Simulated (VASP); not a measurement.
Here is a VASP 6.6.1 calculation.

The input POSCAR:

```
CsCl
1.0
    3.7931600000      0.0000000000      0.0000000000
    0.0000000000      3.7931600000      0.0000000000
    0.0000000000      0.0000000000      4.4528400000
Cs Cl
1 1
Direct
    0.0000000000      0.0000000000      0.0000000000
    0.5000000000      0.5000000000      0.5000000000
```

Contents of INCAR.step1:

```
SYSTEM = CsCl
PREC = Accurate
ENCUT = 550
ISMEAR = 0
SIGMA = 0.05
LREAL = .FALSE.
LASPH = .TRUE.
NELM = 120
NBANDS = 15
GGA = PE
ALGO = Normal
EDIFF = 1E-5
LWAVE = .TRUE.
LCHARG = .FALSE.
GGA_COMPAT = .FALSE.
```

The input INCAR.step2:

```
SYSTEM = CsCl
PREC = Accurate
ENCUT = 550
EDIFF = 1E-6
ISMEAR = 0
SIGMA = 0.05
LREAL = .FALSE.
LASPH = .TRUE.
NELM = 120
ALGO = Normal
ISIF = 2
LWAVE = .FALSE.
LCHARG = .FALSE.
METAGGA = R2SCAN
LMIXTAU = .TRUE.
NBANDS = 15
ISTART = 1
GGA_COMPAT = .FALSE.
```

File KPOINTS:

```
Automatic mesh
0
G
  6 6 6
  0 0 0
```

Potentials or basis: VASP PAW PBE potentials, release 64 (Cs_sv, Cl).

The run is started by

```console
$ cat potpaw_PBE.64/Cs_sv/POTCAR potpaw_PBE.64/Cl/POTCAR > POTCAR
$ cp INCAR.step1 INCAR
$ mpirun -np 1 vasp_std > vasp.out
$ cp INCAR.step2 INCAR
$ mpirun -np 1 vasp_std > vasp.out
```

(1) What does it give for the pressure?

(2) Predict the band gap on the k mesh.

Answers

(1) 2.4 GPa.

(2) 5.23 eV.

Caveat: the cell differs from its parent crystal (strain -0.080 along x and y, +0.080 along z); the stress differs along the axes, from -1 to 4 GPa; the PAW data sets were made with another functional, which shifts forces and pressure a little; spin-orbit coupling is left out, which moves the levels of the heavy elements.

Time and hardware: the r2SCAN single point behind this (2 atoms in its input) took 3.7 min on one MPI rank of Intel Xeon 8259CL. The host was shared with other jobs, which can slow a run.
